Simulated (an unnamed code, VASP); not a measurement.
**One calculation of Al3GaN4, two programs**

```xyz
8
Lattice="4.5333 0.0000 0.0000 0.0000 4.5333 0.0000 0.0000 0.0000 4.5333" Properties=species:S:1:pos:R:3 pbc="T T T"
Al    2.2666    2.2666    0.0000
Al    2.2666    0.0000    2.2666
Al    0.0000    2.2666    2.2666
Ga    0.0000    0.0000    0.0000
N     3.3748    3.3748    1.1584
N     3.3748    1.1584    3.3748
N     1.1584    3.3748    3.3748
N     1.1584    1.1584    1.1584
```

Change from the starting cell: equal strain along all axes, cell held, atoms relaxed: +3.0 %.

Alike in both runs: functional r2SCAN; k mesh 6 × 6 × 6; occupations gaussian, width 0.02 eV; no spin polarisation.

The unnamed code relaxed the structure, and its values are those at the end. VASP's run is a single point on that final structure, the one shown.

|  | VASP | unnamed code |
| --- | --- | --- |
| version | VASP 6.6.1 | unnamed code |
| potentials or method | VASP PAW PBE potentials, release 64 (Al, Ga_d, N) | scalar-relativistic, plane waves, PAW |
| plane-wave cutoff (eV) | 520 | 500 |
| valence electrons in the cell | 42 | 42 |

```csv
,VASP,unnamed code,unnamed code less VASP
gap on the k mesh at the Fermi level (eV),3.37,3.35,-0.020
least direct gap on the mesh (eV),3.37,3.35,-0.020
pressure (GPa),-15.5,-15.4,+0.12
rms of the force components (eV/Å),0.026,0.000,-0.0257
```

VASP's potentials were made for PBE, not for r2SCAN. The unnamed code's warnings: stress scf threshold loose.

Cost of the runs:

- unnamed code: 12 s of wall time on 2 threads of an Intel Xeon Platinum 8488C (Sapphire Rapids), started by `dft run input.yaml --threads 2 --pin off --max-ram 5120MiB --backend cpu --events-out ev --progress --plain --runs-dir out`.

Each time is that of a single run on a host shared with other jobs, which can slow it. The unnamed code's time covers its whole relaxation, of 2 steps. The unnamed code was a development build. These times show the scale of the cost.
